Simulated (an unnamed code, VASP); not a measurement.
## Two plane-wave programs on AlAs

```
Al As
1.0
     0.00000    2.81438    2.81438
     2.81438    0.00000    2.81438
     2.81438    2.81438    0.00000
Al As
1 1
Direct
  0.00000 0.00000 0.00000
  0.25000 0.25000 0.25000
```

Alike in both runs: functional LDA; k mesh 8 × 8 × 8; occupations gaussian, width 0.02 eV; no spin polarisation.

The unnamed code relaxed the structure, and its values are those at the end. VASP's run is a single point on that final structure, the one shown.

```csv
,VASP,unnamed code
version,VASP 6.6.1,unnamed code
potentials or method,"VASP PAW LDA potentials, release 64 (Al, As), cutoff 500 eV","scalar-relativistic, plane waves, PAW"
valence electrons in the cell,8,18
```

```tsv
	VASP	unnamed code	unnamed code less VASP
gap on the k mesh at the Fermi level (eV)	1.31	1.32	+0.014
least direct gap on the mesh (eV)	2.02	1.98	-0.034
pressure (GPa)	0.4	0.0	-0.36
```

LDA's correlation is that of Perdew and Zunger in VASP and of Perdew and Wang (1992) in the unnamed code. VASP's potentials hold 8 valence electrons a cell and the unnamed code's 18, so a difference there can come from the potentials and not from the codes.

Run times:

- unnamed code: 2.6 s of wall time on 2 threads of an AMD EPYC 7R13 (Zen 3), started by `dft run input.yaml --threads 2 --pin off --max-ram 22528MiB --backend cpu --events-out ev --progress --plain --runs-dir out`.

Each time is that of a single run on a shared host, so it is rough. The unnamed code's time covers its whole relaxation, of 4 steps. The unnamed code was a development build. These times show the scale of the cost.
